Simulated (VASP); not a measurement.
Here is a VASP 6.6.1 calculation.

INCAR

```
ALGO = Normal
EDIFF = 1E-6
ENCUT = 600
GGA = PS
GGA_COMPAT = False
ISIF = 2
ISMEAR = 0
LASPH = True
LCHARG = False
LREAL = False
LWAVE = False
NBANDS = 60
NELM = 120
PREC = Accurate
SIGMA = 0.05
```

Contents of KPOINTS:

```
k-points
0
Gamma
  4 4 4
```

The input POSCAR:

```
CaF2
1.0
    5.4207639070      0.0000000000      0.0000000000
    0.0000000000     -5.4207639070      0.0000000000
    0.0000000000      0.0000000000     -5.4207639070
Ca F
4 8
Direct
    0.0000000000      0.0000000000      0.0000000000
    0.5000000000      0.5000000000      0.0000000000
    0.5000000000      0.0000000000      0.5000000000
    0.0000000000      0.5000000000      0.5000000000
    0.2969598834      0.2030401166      0.2500000000
    0.7500000000      0.7500000000      0.2500000000
    0.7500000000      0.2500000000      0.7500000000
    0.2500000000      0.7500000000      0.7500000000
    0.7500000000      0.7500000000      0.7500000000
    0.2500000000      0.2500000000      0.7500000000
    0.2500000000      0.7500000000      0.2500000000
    0.7500000000      0.2500000000      0.2500000000
```

Potentials or basis: VASP PAW PBE potentials, release 64 (Ca_sv, F).

Command:

```console
$ cat potpaw_PBE.64/Ca_sv/POTCAR potpaw_PBE.64/F/POTCAR > POTCAR
$ mpirun -np 1 vasp_std > vasp.out
```

Task: Estimate the pressure.

Result: 1.2 GPa.

Task: Predict the largest force.

Result: 2.362 eV/Å.

Task: Predict the band gap on the k mesh.

Result: 7.11 eV.

Stress tensor (GPa, compression positive):
```
 1.27  0.44 -1.01
 0.44  1.27 -1.01
-1.01 -1.01  1.16
```

Caveat: the cell differs from its parent crystal (atom 5 (F) moved +0.360 Å along Cartesian [1 1 0]); the PAW data sets were made with another functional, which shifts forces and pressure a little.

Run time: the PBEsol single point behind this (12 atoms in its input) took 6.5 min of wall time on one MPI rank of virtual AMD Turin. The host was shared with other jobs.
